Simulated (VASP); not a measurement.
# NaBe3 (I4/mmm) in VASP: single point with PBE

Aim: the single point of NaBe3 with PBE.

Everything below comes from runs of VASP 6.6.1. Logs are shortened: lines on timing, memory, paths and dates and some standing lists are left out, and cuts for length are marked.

### 1 The cell of the first run

It takes space group I4/mmm (No. 139, tetragonal). Conventional cell: a = 3.394 Å, b = 3.394 Å, c = 7.580 Å, α = 90.00°, β = 90.00°, γ = 90.00°. Within 3.2 Å of Na (site symmetry 4/mmm) lie 12 Be at 2.40 to 2.54 Å. Within 3.2 Å of Be (site symmetry 4/mmm) lie 4 Na at 2.40 Å and 8 Be at 2.54 Å. Within 3.2 Å of Be (site symmetry -4m2) lie 8 Be at 2.40 to 2.54 Å and 4 Na at 2.54 Å.

### 2 Single point, PBE

File INCAR:

```
SYSTEM = NaBe3
ALGO = Normal ; EDIFF = 1E-6
ENCUT = 600 ; GGA = PE
GGA_COMPAT = .False. ; ISIF = 2
ISMEAR = 0 ; LASPH = .True.
LCHARG = .False. ; LREAL = .False.
LWAVE = .False. ; NBANDS = 14
NELM = 120 ; PREC = Accurate
SIGMA = 0.1
```

File KPOINTS:

```
k-points
0
Gamma
  8 8 8
  0 0 0
```

File POSCAR:

```
NaBe3
1.0
   -1.6967517938      1.6967517938      3.7901468641
    1.6967517938     -1.6967517938      3.7901468641
    1.6967517938      1.6967517938     -3.7901468641
Na Be
1 3
Direct
    0.0000000000      0.0000000000      0.0000000000
    0.5000000000      0.5000000000      0.0000000000
    0.2500000000      0.7500000000      0.5000000000
    0.7500000000      0.2500000000      0.5000000000
```

Potentials or basis: VASP PAW PBE potentials, release 64 (Na_pv, Be).

Run with:

```console
cat potpaw_PBE.64/Na_pv/POTCAR potpaw_PBE.64/Be/POTCAR > POTCAR
mpirun -np 1 vasp_std > vasp.out
```

OUTCAR:

```text
SYSTEM = NaBe3
   EDIFF = 1E-6
   ENCUT = 600
   GGA = PE
   ISIF = 2
   ISMEAR = 0
   LASPH = .True.
   LREAL = .False.
   NELM = 120
   PREC = Accurate

 ion  position               nearest neighbor table
   1  0.000  0.000  0.000-   2 2.40   2 2.40   2 2.40   2 2.40   4 2.54   3 2.54   4 2.54   3 2.54
                             4 2.54   4 2.54   3 2.54   3 2.54
   2  0.500  0.500  0.000-   1 2.40   1 2.40   1 2.40   1 2.40
   3  0.250  0.750  0.500-   1 2.54   1 2.54   1 2.54   1 2.54
   4  0.750  0.250  0.500-   1 2.54   1 2.54   1 2.54   1 2.54

  LATTYP: Found a body centered tetragonal cell.
 ALAT       =     3.3935035876
 C/A-ratio  =     2.2337662338

  Lattice vectors:

 A1 = (  -1.6967517938,   1.6967517938,   3.7901468641)
 A2 = (   1.6967517938,  -1.6967517938,   3.7901468641)
 A3 = (   1.6967517938,   1.6967517938,  -3.7901468641)

Analysis of symmetry for initial positions (statically):
=====================================================================
 Subroutine PRICEL returns:
 Original cell was already a primitive cell.

 Routine SETGRP: Setting up the symmetry group for a
 body centered tetragonal supercell.

 Subroutine GETGRP returns: Found 16 space group operations
 (whereof 16 operations were pure point group operations)
 out of a pool of 16 trial point group operations.

The static configuration has the point symmetry D_4h.

Analysis of symmetry for dynamics (positions and initial velocities):
=====================================================================
 Subroutine PRICEL returns:
 Original cell was already a primitive cell.

 Routine SETGRP: Setting up the symmetry group for a
 body centered tetragonal supercell.

 Subroutine GETGRP returns: Found 16 space group operations
 (whereof 16 operations were pure point group operations)
 out of a pool of 16 trial point group operations.

The dynamic configuration has the point symmetry D_4h.

 Subroutine INISYM returns: Found 16 space group operations
 (whereof 16 operations are pure point group operations),
 and found     1 'primitive' translations

----------------------------------------------------------------------------------------

                                     Primitive cell

  volume of cell :      43.6468

  direct lattice vectors                    reciprocal lattice vectors
    -1.696751794  1.696751794  3.790146864     0.000000000  0.294680696  0.131921009
     1.696751794 -1.696751794  3.790146864     0.294680696  0.000000000  0.131921009
     1.696751794  1.696751794 -3.790146864     0.294680696  0.294680696  0.000000000

  length of vectors
     4.485883029  4.485883029  4.485883029     0.322861991  0.322861991  0.416741437

  position of ions in fractional coordinates (direct lattice)
     0.000000000  0.000000000  0.000000000
     0.500000000  0.500000000  0.000000000
     0.250000000  0.750000000  0.500000000
     0.750000000  0.250000000  0.500000000

  ion indices of the primitive-cell ions
   primitive index   ion index
                 1           1
                 2           2
                 3           3
                 4           4

----------------------------------------------------------------------------------------

 KPOINTS: k-points

Automatic generation of k-mesh.
 Grid dimensions read from file:
 generate k-points for:    8    8    8

 Generating k-lattice:

  Cartesian coordinates                     Fractional coordinates (reciprocal lattice)
     0.000000000  0.036835087  0.016490126     0.125000000 -0.000000000  0.000000000
     0.036835087  0.000000000  0.016490126    -0.000000000  0.125000000  0.000000000
     0.036835087  0.036835087  0.000000000     0.000000000  0.000000000  0.125000000

  Length of vectors
     0.040357749  0.040357749  0.052092680

  Shift w.r.t. Gamma in fractional coordinates (k-lattice)
     0.000000000  0.000000000  0.000000000

 Subroutine IBZKPT returns following result:
 ===========================================

 Found     59 irreducible k-points:

 Following reciprocal coordinates:
            Coordinates               Weight
  0.000000  0.000000  0.000000      1.000000
  0.125000  0.000000 -0.000000      8.000000
  0.250000  0.000000 -0.000000      8.000000
  0.375000  0.000000  0.000000      8.000000
  0.500000  0.000000 -0.000000      4.000000
  0.125000  0.125000 -0.000000      8.000000
[... 16 lines left out ...]
  0.250000  0.125000  0.125000     16.000000
  0.375000  0.125000  0.125000      8.000000
 [... further k-points ...]
   k-points           NKPTS =     59   k-points in BZ     NKDIM =     59   number of bands    NBANDS=     14
   number of dos      NEDOS =    301   number of ions     NIONS =      4
   total plane-waves  NPLWV =  46656
   dimension x,y,z NGX =    36 NGY =   36 NGZ =   36
   dimension x,y,z NGXF=    72 NGYF=   72 NGZF=   72
   ions per type =               1   3
   NGX,Y,Z   is equivalent  to a cutoff of  13.34, 13.34, 13.34 a.u.
   NGXF,Y,Z  is equivalent  to a cutoff of  26.68, 26.68, 26.68 a.u.
 SYSTEM =  NaBe3
   PREC   = accura    normal or accurate (medium, high low for compatibility)
   ISTART =      0    job   : 0-new  1-cont  2-samecut
   ICHARG =      2    charge: 1-file 2-atom 10-const
   ISPIN  =      1    spin polarized calculation?
   LNONCOLLINEAR =      F non collinear calculations
   LSORBIT =      F    spin-orbit coupling
   LASPH  =      T    aspherical Exc in radial PAW
   ENCUT  =  600.0 eV  44.10 Ry    6.64 a.u.   8.96  8.96  8.96*2*pi/ulx,y,z
   NELM   =    120;   NELMIN=  2; NELMDL= -5     # of ELM steps
   EDIFF  = 0.1E-05   stopping-criterion for ELM
   LREAL  =      F    real-space projection
   EDIFFG = 0.1E-04   stopping-criterion for IOM
   NSW    =      0    number of steps for IOM
   IBRION =     -1    ionic relax: 0-MD 1-quasi-New 2-CG
   NFREE  =      0    steps in history (QN), initial steepest desc. (CG)
   ISIF   =      2    stress and relaxation
   ISYM   =      2    0-nonsym 1-usesym 2-fastsym
   POTIM  = 0.5000    time-step for ionic-motion
   TEBEG  =    0.0;   TEEND  =   0.0 temperature during run
   PSTRESS=    0.0 pullay stress
   NELECT =      13.0000    total number of electrons
   NUPDOWN=      -1.0000    fix difference up-down
   EMIN   =  10.00;   EMAX   =-10.00  energy-range for DOS
   EFERMI =   0.00;   METHOD = LEGACY
   ISMEAR =     0;   SIGMA  =   0.10  broadening in eV -4-tet -1-fermi 0-gaus
   EFERMI_NEDOS =   21; number of points for ismear=-14 and -15
   IALGO  =     38    algorithm
   IMIX   =      4    mixing-type and parameters
     AMIX     =   0.40;   BMIX     =  1.00
     AMIX_MAG =   1.60;   BMIX_MAG =  1.00
  volume/ion in A,a.u.               =      10.91        73.64
  Fermi-wavevector in a.u.,A,eV,Ry     =   1.093298  2.066033 16.263039  1.195300
  Thomas-Fermi vector in A             =   2.229580
   LORBIT       =      0    0 simple, 1 ext, 2 COOP (PROOUT), +10 PAW based schemes
   GGA     = PE    functional components
   LHFCALC =     F    Hartree Fock is set to
   AEXX    =    0.0000 exact exchange contribution
   IVDW    =     0    specifies the selected vdW correction
   LEPSILON=     F    determine dielectric tensor
   LRPA    =     F    only Hartree local field effects (RPA)
 non-spin polarized calculation
 Gauss-broadening in eV      SIGMA  =   0.10
  energy-cutoff  :      600.00
  volume of cell :       43.65
 maximum number of plane-waves:      1508
   NGX = 17   NGY = 17   NGZ = 17

 number of electron      12.9999998 magnetization

 Free energy of the ion-electron system (eV)
  ---------------------------------------------------
  ext. energy  EPLUGINS =         0.00000000
  ---------------------------------------------------
  free energy    TOTEN  =        -8.79843326 eV

  energy without entropy =       -8.79574425  energy(sigma->0) =       -8.79708875

 E-fermi :   4.7651     XC(G=0):  -9.9020

 val. band max:        4.7277439393   @ k =  -0.1250   0.1250   0.1250
 cond. band min:       4.8417402848   @ k =  -0.1250   0.2500   0.1250
 fundamental gap:      0.1139963455
 Fermi energy:         4.7651268380

 k-point     1 :       0.0000    0.0000    0.0000
  band No.  band energies     occupation
      1     -18.6339      2.00000
      2     -18.5950      2.00000
      3     -18.5950      2.00000
      4      -3.9280      2.00000
      5       3.1321      2.00000
      6       6.1040      0.00000
      7       6.1040      0.00000
      8       6.7039      0.00000
      9       8.3502      0.00000
     10       8.6476      0.00000
     11       8.6476      0.00000
     12      10.8103      0.00000
     13      12.1985      0.00000
     14      16.0548      0.00000

 k-point     2 :       0.1250    0.0000   -0.0000
  band No.  band energies     occupation
      1     -18.6334      2.00000
      2     -18.6077      2.00000
      3     -18.5937      2.00000
      4      -3.7180      2.00000
      5       2.9619      2.00000
      6       5.1456      0.00000
      7       6.2149      0.00000
      8       6.7258      0.00000
      9       7.1280      0.00000
     10       8.8042      0.00000
     11      10.3165      0.00000
     12      11.4721      0.00000
     13      12.7988      0.00000
     14      14.7045      0.00000

 k-point     3 :       0.2500    0.0000   -0.0000
  band No.  band energies     occupation
      1     -18.6391      2.00000
      2     -18.6314      2.00000
      3     -18.5904      2.00000
      4      -3.0970      2.00000
      5       2.3845      2.00000
      6       3.5835      2.00000
      7       5.4157      0.00000
      8       6.5404      0.00000
      9       8.1840      0.00000
     10       9.1594      0.00000
     11      11.4857      0.00000
     12      12.2772      0.00000
     13      12.9763      0.00000
     14      14.5981      0.00000

 k-point     4 :       0.3750    0.0000    0.0000
  band No.  band energies     occupation
      1     -18.6689      2.00000
      2     -18.6305      2.00000
      3     -18.5871      2.00000
      4      -2.0910      2.00000
      5       0.8870      2.00000
      6       3.0601      2.00000
      7       4.5369      1.99875
      8       7.0197      0.00000
      9       9.2792      0.00000
     10       9.5499      0.00000
     11      11.8655      0.00000
     12      12.0466      0.00000
     13      12.8986      0.00000
     14      14.6003      0.00000

 k-point     5 :       0.5000    0.0000   -0.0000
  band No.  band energies     occupation
      1     -18.6814      2.00000
      2     -18.6300      2.00000
      3     -18.5857      2.00000
      4      -0.8146      2.00000
      5      -0.6568      2.00000
      6       3.0100      2.00000
      7       4.2026      2.00000
      8       7.3316      0.00000
      9       9.0902      0.00000
     10      10.4517      0.00000
     11      11.9398      0.00000
[... 276 lines left out ...]
 k-point    22 :       0.1250    0.1250    0.1250
  band No.  band energies     occupation
      1     -18.6348      2.00000
      2     -18.6327      2.00000
      3     -18.6271      2.00000
      4      -2.4247      2.00000
      5       2.5447      2.00000
      6       3.8719      2.00000
      7       4.2129      2.00000
      8       5.8420      0.00000
      9       6.7845      0.00000
     10       7.9668      0.00000
     11      11.4232      0.00000
     12      14.3481      0.00000
     13      14.4261      0.00000
     14      14.7376      0.00000

 k-point    23 :       0.2500    0.1250    0.1250
  band No.  band energies     occupation
      1     -18.6638      2.00000
      2     -18.6303      2.00000
      3     -18.6256      2.00000
      4      -1.4479      2.00000
      5       1.4050      2.00000
      6       3.2956      2.00000
      7       4.1249      2.00000
      8       5.5540      0.00000
      9       6.6433      0.00000
     10       8.5712      0.00000
     11      11.6520      0.00000
     12      13.0881      0.00000
     13      14.6289      0.00000
     14      15.3252      0.00000

 k-point    24 :       0.3750    0.1250    0.1250
  band No.  band energies     occupation
      1     -18.6762      2.00000
      2     -18.6286      2.00000
      3     -18.6251      2.00000
      4      -0.2576      2.00000
      5      -0.0049      2.00000
      6       3.2319      2.00000
      7       4.1732      2.00000
      8       5.3364      0.00000
      9       6.5270      0.00000
     10       9.3688      0.00000
     11      11.0348      0.00000
     12      13.4968      0.00000
     13      13.8308      0.00000
     14      15.7417      0.00000

 [... further k-points ...]

------------------------ aborting loop because EDIFF is reached ----------------------------------------

  FORCE on cell =-STRESS in cart. coord.  units (eV):
  Direction    XX          YY          ZZ          XY          YZ          ZX
  --------------------------------------------------------------------------------------
  -------------------------------------------------------------------------------------
  Total        4.1158199      4.1158199      0.0107852      0.0000000     -0.0000000      0.0000000
  in kB      151.0825417    151.0825417      0.3958992      0.0000000     -0.0000000      0.0000000
  external PRESSURE =     100.8536609 kB  Pullay stress =       0.0000000 kB

 VOLUME and BASIS-vectors are now :
 -----------------------------------------------------------------------------
  energy-cutoff  :      600.00
  volume of cell :       43.65
      direct lattice vectors                 reciprocal lattice vectors
    -1.696751794  1.696751794  3.790146864     0.000000000  0.294680696  0.131921009
     1.696751794 -1.696751794  3.790146864     0.294680696  0.000000000  0.131921009
     1.696751794  1.696751794 -3.790146864     0.294680696  0.294680696  0.000000000

 POSITION                                       TOTAL-FORCE (eV/Angst)
 -----------------------------------------------------------------------------------
      0.00000      0.00000      0.00000         0.000000      0.000000      0.000000
      0.00000      0.00000      3.79015         0.000000      0.000000      0.000000
      1.69675     -0.00000      1.89507        -0.000000     -0.000000     -0.000000
     -0.00000      1.69675      1.89507        -0.000000     -0.000000     -0.000000
 -----------------------------------------------------------------------------------
    total drift:                               -0.000000      0.000000      0.000000

  FREE ENERGIE OF THE ION-ELECTRON SYSTEM (eV)
  ---------------------------------------------------
  free  energy   TOTEN  =        -8.7984332622 eV

  energy  without entropy=       -8.7957442478  energy(sigma->0) =       -8.79708875
```

Run time: 27 s. Hardware: 1 thread of Intel Xeon 8481C, shared host; peak memory 0.21 GiB.

Results:

* Free energy: -8.7984 eV
* Pressure: 10.1 GPa
* Band gap on the k mesh: zero (an odd number of electrons rules out a gap without spin polarisation)

Stress tensor (GPa, compression positive):
```
15.11  0.00  0.00
 0.00 15.11  0.00
 0.00  0.00  0.04
```

Caveat: the stress differs along the axes, from 0 to 15 GPa.

The gap in the log of VASP goes by the Fermi energy; the results here count the filled bands.